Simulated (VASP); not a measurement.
# ZrO2 (Fm-3m) in VASP: settings compared

The runs below take ZrO2 through single point, with PBE, r2SCAN.

All numbers are computed with VASP 6.6.1; they aren't measurements. Logs are shortened: lines on timing, memory, paths and dates and some standing lists are left out, and cuts for length are marked.

### Step 1. The cell of the first run

The structure is cubic, space group Fm-3m (No. 225). The conventional cell has a = 5.089 Å, b = 5.089 Å, c = 5.089 Å, α = 90.00°, β = 90.00°, γ = 90.00°. Zr (site symmetry m-3m) has 8 O at 2.20 Å within 2.9 Å. Within 2.9 Å of O (site symmetry -43m) lie 4 Zr at 2.20 Å and 6 O at 2.54 Å.

### Step 2. Single point, PBE

INCAR reads:

```
ALGO = Normal
EDIFF = 1E-6
ENCUT = 600
GGA = PE
GGA_COMPAT = F
ISIF = 2
ISMEAR = -1
LASPH = T
LCHARG = T
LELF = T
LREAL = F
LVHAR = T
LWAVE = F
NBANDS = 19
NELM = 120
PREC = Accurate
SIGMA = 0.02
```

KPOINTS reads:

```
k-points
0
Gamma
  8 8 8
```

POSCAR reads:

```
ZrO2
1.0
    0.0000000000      2.5447135874      2.5447135874
    2.5447135874      0.0000000000      2.5447135874
    2.5447135874      2.5447135874      0.0000000000
Zr O
1 2
Direct
    0.0000000000      0.0000000000      0.0000000000
    0.2500000000      0.2500000000      0.2500000000
    0.7500000000      0.7500000000      0.7500000000
```

Potentials or basis: VASP PAW PBE potentials, release 64 (Zr_sv, O).

Started as:

```console
cat potpaw_PBE.64/Zr_sv/POTCAR potpaw_PBE.64/O/POTCAR > POTCAR
mpirun -np 1 vasp_std > vasp.out
```

OUTCAR:

```text
EDIFF = 1E-6
   ENCUT = 600
   GGA = PE
   ISIF = 2
   ISMEAR = -1
   LASPH = T
   LREAL = F
   NELM = 120
   PREC = Accurate

 ion  position               nearest neighbor table
   1  0.000  0.000  0.000-   3 2.20   3 2.20   3 2.20   2 2.20   2 2.20   2 2.20   3 2.20   2 2.20

   2  0.250  0.250  0.250-   1 2.20   1 2.20   1 2.20   1 2.20
   3  0.750  0.750  0.750-   1 2.20   1 2.20   1 2.20   1 2.20

  LATTYP: Found a face centered cubic cell.
 ALAT       =     5.0894271748

  Lattice vectors:

 A1 = (   0.0000000000,   2.5447135874,   2.5447135874)
 A2 = (   2.5447135874,   0.0000000000,   2.5447135874)
 A3 = (   2.5447135874,   2.5447135874,   0.0000000000)

Analysis of symmetry for initial positions (statically):
=====================================================================
 Subroutine PRICEL returns:
 Original cell was already a primitive cell.

 Routine SETGRP: Setting up the symmetry group for a
 face centered cubic supercell.

 Subroutine GETGRP returns: Found 48 space group operations
 (whereof 48 operations were pure point group operations)
 out of a pool of 48 trial point group operations.

The static configuration has the point symmetry O_h .

Analysis of symmetry for dynamics (positions and initial velocities):
=====================================================================
 Subroutine PRICEL returns:
 Original cell was already a primitive cell.

 Routine SETGRP: Setting up the symmetry group for a
 face centered cubic supercell.

 Subroutine GETGRP returns: Found 48 space group operations
 (whereof 48 operations were pure point group operations)
 out of a pool of 48 trial point group operations.

The dynamic configuration has the point symmetry O_h .

 Subroutine INISYM returns: Found 48 space group operations
 (whereof 48 operations are pure point group operations),
 and found     1 'primitive' translations

----------------------------------------------------------------------------------------

                                     Primitive cell

  volume of cell :      32.9569

  direct lattice vectors                    reciprocal lattice vectors
     0.000000000  2.544713587  2.544713587    -0.196485767  0.196485767  0.196485767
     2.544713587  0.000000000  2.544713587     0.196485767 -0.196485767  0.196485767
     2.544713587  2.544713587  0.000000000     0.196485767  0.196485767 -0.196485767

[... 83 lines left out ...]
   ENCUT  =  600.0 eV  44.10 Ry    6.64 a.u.   7.19  7.19  7.19*2*pi/ulx,y,z
   NELM   =    120;   NELMIN=  2; NELMDL= -5     # of ELM steps
   EDIFF  = 0.1E-05   stopping-criterion for ELM
   LREAL  =      F    real-space projection
   EDIFFG = 0.1E-04   stopping-criterion for IOM
   NSW    =      0    number of steps for IOM
   IBRION =     -1    ionic relax: 0-MD 1-quasi-New 2-CG
   NFREE  =      0    steps in history (QN), initial steepest desc. (CG)
   ISIF   =      2    stress and relaxation
   ISYM   =      2    0-nonsym 1-usesym 2-fastsym
   POTIM  = 0.5000    time-step for ionic-motion
   TEBEG  =    0.0;   TEEND  =   0.0 temperature during run
   PSTRESS=    0.0 pullay stress
   NELECT =      24.0000    total number of electrons
   NUPDOWN=      -1.0000    fix difference up-down
   EMIN   =  10.00;   EMAX   =-10.00  energy-range for DOS
   EFERMI =   0.00;   METHOD = LEGACY
   ISMEAR =    -1;   SIGMA  =   0.02  broadening in eV -4-tet -1-fermi 0-gaus
   EFERMI_NEDOS =   21; number of points for ismear=-14 and -15
   IALGO  =     38    algorithm
   IMIX   =      4    mixing-type and parameters
     AMIX     =   0.40;   BMIX     =  1.00
     AMIX_MAG =   1.60;   BMIX_MAG =  1.00
  volume/ion in A,a.u.               =      10.99        74.13
  Fermi-wavevector in a.u.,A,eV,Ry     =   1.472865  2.783312 29.515553  2.169332
  Thomas-Fermi vector in A             =   2.587828
   LORBIT       =      0    0 simple, 1 ext, 2 COOP (PROOUT), +10 PAW based schemes
   GGA     = PE    functional components
   LHFCALC =     F    Hartree Fock is set to
   AEXX    =    0.0000 exact exchange contribution
   IVDW    =     0    specifies the selected vdW correction
   LEPSILON=     F    determine dielectric tensor
   LRPA    =     F    only Hartree local field effects (RPA)
 non-spin polarized calculation
  energy-cutoff  :      600.00
  volume of cell :       32.96
 maximum number of plane-waves:      1124
 NGX is ok and might be reduce to    30
   NGX = 15   NGY = 15   NGZ = 15

 number of electron      23.9999995 magnetization

 Free energy of the ion-electron system (eV)
  ---------------------------------------------------
  ext. energy  EPLUGINS =         0.00000000
  ---------------------------------------------------
  free energy    TOTEN  =       -28.56567680 eV

  energy without entropy =      -28.56567680  energy(sigma->0) =      -28.56567680

 E-fermi :   7.6306     XC(G=0): -11.7843

 val. band max:        7.2253371967   @ k =   0.5000   0.5000   0.0000
 cond. band min:      10.5803780707   @ k =   0.0000   0.0000   0.0000
 fundamental gap:      3.3550408740
 Fermi energy:         7.6306425271

 k-point     1 :       0.0000    0.0000    0.0000
  band No.  band energies     occupation
      1     -40.8607      2.00000
      2     -18.6811      2.00000
      3     -18.6811      2.00000
      4     -18.6811      2.00000
      5     -10.9720      2.00000
      6      -8.4140      2.00000
[... 505 lines left out ...]
      6      -9.0009      2.00000
[... 11 lines left out ...]
     18      17.8986      0.00000
     19      21.8127      0.00000

 [... further k-points ...]

------------------------ aborting loop because EDIFF is reached ----------------------------------------

  FORCE on cell =-STRESS in cart. coord.  units (eV):
  Direction    XX          YY          ZZ          XY          YZ          ZX
  --------------------------------------------------------------------------------------
  -------------------------------------------------------------------------------------
  Total        0.7977305      0.7977305      0.7977305      0.0000000      0.0000000      0.0000000
  in kB       38.7810937     38.7810937     38.7810937      0.0000000      0.0000000      0.0000000
  external PRESSURE =      38.7810937 kB  Pullay stress =       0.0000000 kB

 VOLUME and BASIS-vectors are now :
 -----------------------------------------------------------------------------
  energy-cutoff  :      600.00
  volume of cell :       32.96
      direct lattice vectors                 reciprocal lattice vectors
     0.000000000  2.544713587  2.544713587    -0.196485767  0.196485767  0.196485767
     2.544713587  0.000000000  2.544713587     0.196485767 -0.196485767  0.196485767
     2.544713587  2.544713587  0.000000000     0.196485767  0.196485767 -0.196485767

 POSITION                                       TOTAL-FORCE (eV/Angst)
 -----------------------------------------------------------------------------------
      0.00000      0.00000      0.00000         0.000000     -0.000000     -0.000000
      1.27236      1.27236      1.27236        -0.000000     -0.000000     -0.000000
      3.81707      3.81707      3.81707         0.000000      0.000000      0.000000
 -----------------------------------------------------------------------------------
    total drift:                                0.000000     -0.000000      0.000000

  FREE ENERGIE OF THE ION-ELECTRON SYSTEM (eV)
  ---------------------------------------------------
  free  energy   TOTEN  =       -28.5656768036 eV

  energy  without entropy=      -28.5656768036  energy(sigma->0) =      -28.56567680
```

It took 48 s on 1 thread of Intel Xeon 8259CL, shared host; peak memory 0.18 GiB.

Results:

```yaml
Free_energy: -28.5657 eV
Pressure: 3.9 GPa
Band_gap_on_the_k_mesh: 3.36 eV (least direct gap 3.80 eV)
```

Levels at points of the mesh, in eV from the valence-band top:
| k point | band 10 | band 11 | band 12 | band 13 | band 14 | band 15 |
| --- | --- | --- | --- | --- | --- | --- |
| (0.00, 0.00, 0.00) | -0.53 | -0.53 | -0.53 | 3.36 | 3.36 | 6.58 |
| (0.50, 0.00, 0.00) | -2.47 | -1.64 | -1.64 | 4.00 | 4.00 | 6.09 |
| (0.50, 0.50, 0.00) | -1.51 | -1.51 | 0.00 | 3.80 | 4.74 | 5.83 |

Caveat: the cell stands under pressure. A k mesh can miss the band edges.

### Step 3. Single point, PBE (strain -0.5%)

INCAR reads:

```
PREC = Accurate ; ENCUT = 600
EDIFF = 1E-6 ; ISMEAR = -1
SIGMA = 0.02 ; LREAL = F
LASPH = T ; NELM = 120
ALGO = Normal ; ISIF = 2
LWAVE = F ; LCHARG = T
GGA = PE ; LELF = T
LVHAR = T ; NBANDS = 19
GGA_COMPAT = F
```

KPOINTS reads:

```
Automatic mesh
0
Gamma
  8 8 8
```

POSCAR reads:

```
ZrO2
1.0
    0.0000000000      2.5319900194      2.5319900194
    2.5319900194      0.0000000000      2.5319900194
    2.5319900194      2.5319900194      0.0000000000
Zr O
1 2
Direct
    0.0000000000      0.0000000000      0.0000000000
    0.2500000000      0.2500000000      0.2500000000
    0.7500000000      0.7500000000      0.7500000000
```

Potentials or basis: VASP PAW PBE potentials, release 64 (Zr_sv, O).

Started as:

```console
cat potpaw_PBE.64/Zr_sv/POTCAR potpaw_PBE.64/O/POTCAR > POTCAR
mpirun -np 1 vasp_std > vasp.out
```

Run time: 51 s. Hardware: 1 thread of Intel Xeon 8259CL, shared host; peak memory 0.18 GiB.

The run converged. Its results:

```
Free energy            : -28.5461 eV
Pressure               : 7.8 GPa
Band gap on the k mesh : 3.40 eV (least direct gap 3.85 eV)
```

Levels at points of the mesh, in eV from the valence-band top:
| k point | band 10 | band 11 | band 12 | band 13 | band 14 | band 15 |
| --- | --- | --- | --- | --- | --- | --- |
| (0.00, 0.00, 0.00) | -0.54 | -0.54 | -0.54 | 3.40 | 3.40 | 6.70 |
| (0.50, 0.00, 0.00) | -2.49 | -1.65 | -1.65 | 4.06 | 4.06 | 6.23 |
| (0.50, 0.50, 0.00) | -1.53 | -1.53 | 0.00 | 3.85 | 4.82 | 5.97 |

Caveat: the cell differs from its parent crystal (strain -0.5%); the cell stands under pressure. A k mesh can miss the band edges.

### Step 4. Single point, PBE (strain +5.0%)

INCAR reads:

```
  PREC = Accurate
  ENCUT = 600
  EDIFF = 1E-6
  ISMEAR = -1
  SIGMA = 0.02
  LREAL = F
  LASPH = T
  NELM = 120
  ALGO = Normal
  ISIF = 2
  LWAVE = F
  LCHARG = F
  GGA = PE
  NBANDS = 19
  GGA_COMPAT = F
```

KPOINTS is that of step 3.

POSCAR reads:

```
ZrO2
1.0
    0.0000000000      2.6719492667      2.6719492667
    2.6719492667      0.0000000000      2.6719492667
    2.6719492667      2.6719492667      0.0000000000
Zr O
1 2
Direct
    0.0000000000      0.0000000000      0.0000000000
    0.2500000000      0.2500000000      0.2500000000
    0.7500000000      0.7500000000      0.7500000000
```

Started as:

```console
cat potpaw_PBE.64/Zr_sv/POTCAR potpaw_PBE.64/O/POTCAR > POTCAR
mpirun -np 1 vasp_std > vasp.out
```

It took 53 s on 1 thread of Intel Xeon 8259CL, shared host; peak memory 0.18 GiB.

It converged, with:

- Free energy: -28.2034 eV
- Pressure: -23.4 GPa
- Band gap on the k mesh: 2.94 eV (least direct gap 3.28 eV)

Levels at points of the mesh, in eV from the valence-band top:
| k point | band 8 | band 9 | band 10 | band 11 | band 12 | band 13 | band 14 | band 15 | band 16 | band 17 |
| --- | --- | --- | --- | --- | --- | --- | --- | --- | --- | --- |
| (0.00, 0.00, 0.00) | -4.44 | -4.44 | -0.48 | -0.48 | -0.48 | 2.94 | 2.94 | 5.52 | 7.72 | 7.72 |
| (0.50, 0.00, 0.00) | -3.56 | -2.32 | -2.25 | -1.50 | -1.50 | 3.42 | 3.42 | 4.85 | 7.01 | 7.01 |
| (0.50, 0.50, 0.00) | -2.87 | -2.87 | -1.31 | -1.31 | 0.00 | 3.28 | 3.98 | 4.62 | 6.07 | 6.07 |

Caveat: the cell differs from its parent crystal (strain +5.0%); the cell stands under tension.

### Step 5. Single point, r2SCAN (strain -0.5%)

POSCAR reads:

```
ZrO2
1.0
    0.0000000000      2.5319900194      2.5319900194
    2.5319900194      0.0000000000      2.5319900194
    2.5319900194      2.5319900194      0.0000000000
Zr O
1 2
Direct
    0.0000000000      0.0000000000      0.0000000000
    0.2500000000      0.2500000000      0.2500000000
    0.7500000000      0.7500000000      0.7500000000
```

INCAR.step1 reads:

```
PREC = Accurate
ENCUT = 660
ISMEAR = 0
SIGMA = 0.01
LREAL = False
LASPH = True
NELM = 120
NBANDS = 19
GGA = PE
ALGO = Normal
EDIFF = 1E-5
LWAVE = True
LCHARG = False
GGA_COMPAT = False
```

INCAR.step2 reads:

```
PREC = Accurate
ENCUT = 660
EDIFF = 1E-6
ISMEAR = 0
SIGMA = 0.01
LREAL = False
LASPH = True
NELM = 120
ALGO = Normal
ISIF = 2
LWAVE = False
LCHARG = True
METAGGA = R2SCAN
LMIXTAU = True
LELF = True
LVHAR = True
NBANDS = 19
ISTART = 1
GGA_COMPAT = False
```

KPOINTS is that of step 4.

Started as:

```console
cat potpaw_PBE.64/Zr_sv/POTCAR potpaw_PBE.64/O/POTCAR > POTCAR
cp INCAR.step1 INCAR
mpirun -np 1 vasp_std > vasp.out
cp INCAR.step2 INCAR
mpirun -np 1 vasp_std > vasp.out
```

Wall time 2.9 min (1 thread of Intel Xeon 8259CL, shared host); peak memory 0.18 GiB.

Results (log left out):

```yaml
Free_energy: -45.8582 eV
Pressure: 4.0 GPa
Band_gap_on_the_k_mesh: 3.92 eV (least direct gap 4.33 eV)
```

Levels at points of the mesh, in eV from the valence-band top:
```csv
k point,band 9,band 10,band 11,band 12,band 13,band 14,band 15,band 16
"(0.00, 0.00, 0.00)",-5.41,-0.55,-0.55,-0.55,3.92,3.92,7.30,10.17
"(0.50, 0.00, 0.00)",-2.62,-2.51,-1.69,-1.69,4.55,4.55,6.77,9.22
"(0.50, 0.50, 0.00)",-3.25,-1.54,-1.54,0.00,4.33,5.34,6.53,7.96
```

Caveat: the cell differs from its parent crystal (strain -0.5%); the cell stands under pressure; the PAW data sets were made with another functional, which shifts forces and pressure a little.

### Step 6. Single point, r2SCAN

POSCAR reads:

```
ZrO2
1.0
    0.0000000000      2.5447135874      2.5447135874
    2.5447135874      0.0000000000      2.5447135874
    2.5447135874      2.5447135874      0.0000000000
Zr O
1 2
Direct
    0.0000000000      0.0000000000      0.0000000000
    0.2500000000      0.2500000000      0.2500000000
    0.7500000000      0.7500000000      0.7500000000
```

INCAR.step1 reads:

```
SYSTEM = ZrO2
PREC = Accurate ; ENCUT = 660
ISMEAR = 0 ; SIGMA = 0.01
LREAL = .FALSE. ; LASPH = .TRUE.
NELM = 120 ; NBANDS = 19
GGA = PE ; ALGO = Normal
EDIFF = 1E-5 ; LWAVE = .TRUE.
LCHARG = .FALSE. ; GGA_COMPAT = .FALSE.
```

INCAR.step2 reads:

```
SYSTEM = ZrO2
PREC = Accurate ; ENCUT = 660
EDIFF = 1E-6 ; ISMEAR = 0
SIGMA = 0.01 ; LREAL = .FALSE.
LASPH = .TRUE. ; NELM = 120
ALGO = Normal ; ISIF = 2
LWAVE = .FALSE. ; LCHARG = .FALSE.
METAGGA = R2SCAN ; LMIXTAU = .TRUE.
NBANDS = 19 ; ISTART = 1
GGA_COMPAT = .FALSE.
```

KPOINTS reads:

```
Automatic mesh
0
G
  8 8 8
  0 0 0
```

Potentials or basis: VASP PAW PBE potentials, release 64 (Zr_sv, O).

Started as:

```console
cat potpaw_PBE.64/Zr_sv/POTCAR potpaw_PBE.64/O/POTCAR > POTCAR
cp INCAR.step1 INCAR
mpirun -np 1 vasp_std > vasp.out
cp INCAR.step2 INCAR
mpirun -np 1 vasp_std > vasp.out
```

Wall time 2.8 min (1 thread of Intel Xeon 8259CL, shared host); peak memory 0.18 GiB.

It converged, with:

```yaml
Free_energy: -45.8660 eV
Pressure: 0.0 GPa
Band_gap_on_the_k_mesh: 3.87 eV (least direct gap 4.28 eV)
```

Levels at points of the mesh, in eV from the valence-band top:
| k point | band 8 | band 9 | band 10 | band 11 | band 12 | band 13 | band 14 | band 15 | band 16 | band 17 |
| --- | --- | --- | --- | --- | --- | --- | --- | --- | --- | --- |
| (0.00, 0.00, 0.00) | -5.32 | -5.32 | -0.55 | -0.55 | -0.55 | 3.87 | 3.87 | 7.18 | 9.98 | 9.98 |
| (0.50, 0.00, 0.00) | -4.27 | -2.59 | -2.50 | -1.68 | -1.68 | 4.49 | 4.49 | 6.62 | 9.05 | 9.05 |
| (0.50, 0.50, 0.00) | -3.22 | -3.22 | -1.52 | -1.52 | 0.00 | 4.28 | 5.25 | 6.39 | 7.82 | 7.82 |

Caveat: the PAW data sets were made with another functional, which shifts forces and pressure a little. A k mesh can miss the band edges.

### Step 7. Overview

```csv
level,cell,cutoff (eV),smearing,gap on the mesh (eV),pressure (GPa)
PBE,"a = 3.599 Å, angles 60.0°, 3 atoms",600,fermi-dirac 0.02 eV,3.36,3.9
PBE,"a = 3.581 Å, angles 60.0°, 3 atoms",600,fermi-dirac 0.02 eV,3.40,7.8
PBE,"a = 3.779 Å, angles 60.0°, 3 atoms",600,fermi-dirac 0.02 eV,2.94,-23.4
r2SCAN,"a = 3.581 Å, angles 60.0°, 3 atoms",660,gaussian 0.01 eV,3.92,4.0
r2SCAN,"a = 3.599 Å, angles 60.0°, 3 atoms",660,gaussian 0.01 eV,3.87,0.0
```

Alike in all rows: task single point; potentials or basis VASP PAW PBE potentials, release 64 (Zr_sv, O); no spin polarisation; k mesh 8 × 8 × 8.

Caveats: the cell stands under pressure (at least some runs); the PAW data sets were made with another functional, which shifts forces and pressure a little (at least some runs); the cell stands under tension (at least some runs).

Absolute energies hang on the potentials; compare differences alone.
